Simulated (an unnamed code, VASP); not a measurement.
**One calculation of Al9H, two programs**

```
Al H
1.0
     2.85432    0.00000    0.00000
    -1.42716    9.70333    0.00000
     0.00000    0.00000   21.79027
Al H
9 1
Direct
  0.53245 0.06490 0.18357
  0.67097 0.34194 0.22928
  0.29867 0.59735 0.23842
  0.92638 0.85275 0.24756
  0.06397 0.12774 0.29371
  0.19959 0.40427 0.34526
  0.82885 0.65971 0.35245
  0.45264 0.91113 0.36076
  0.59252 0.18146 0.40340
  0.21752 0.80646 0.43507
```

Alike in both runs: task single point; functional PBE; k mesh 9 × 3 × 1; occupations gaussian, width 0.1 eV; no spin polarisation.

```csv
,VASP,unnamed code
version,VASP 6.6.1,unnamed code
potentials or method,"VASP PAW PBE potentials, release 64 (Al, H)","scalar-relativistic, plane waves, PAW"
plane-wave cutoff (eV),520,420
valence electrons in the cell,28,28
```

|  | VASP | unnamed code | unnamed code less VASP |
| --- | --- | --- | --- |
| gap on the k mesh at the Fermi level (eV) | none | none | - |
| rms of the force components (eV/Å) | 0.358 | 0.358 | -0.0003 |

Atom by atom the forces differ by 0.001 eV/Å (rms over components). A gap of «none» marks a metal or a gap that the smearing closes. With one functional, cell and mesh, what is left measures potentials, basis and numerics.

Run times:

|  | VASP | unnamed code |
| --- | --- | --- |
| wall time | not given | 9.6 s |
| run on | 1 core | 1 thread |
| processor | AMD EPYC 9R45 (Zen 5) | Intel Xeon 6975P-C (Granite Rapids) |
| launch command | `mpirun -np 1 vasp_std > vasp.out` | `dft run input.yaml --threads 1 --pin off --max-ram 3072MiB --backend cpu --events-out ev --progress --plain --runs-dir out` |

Each time is that of a single run on a shared host, so it is rough. A time includes anything else that the run computed. The unnamed code was a development build. These times show the scale of the cost.
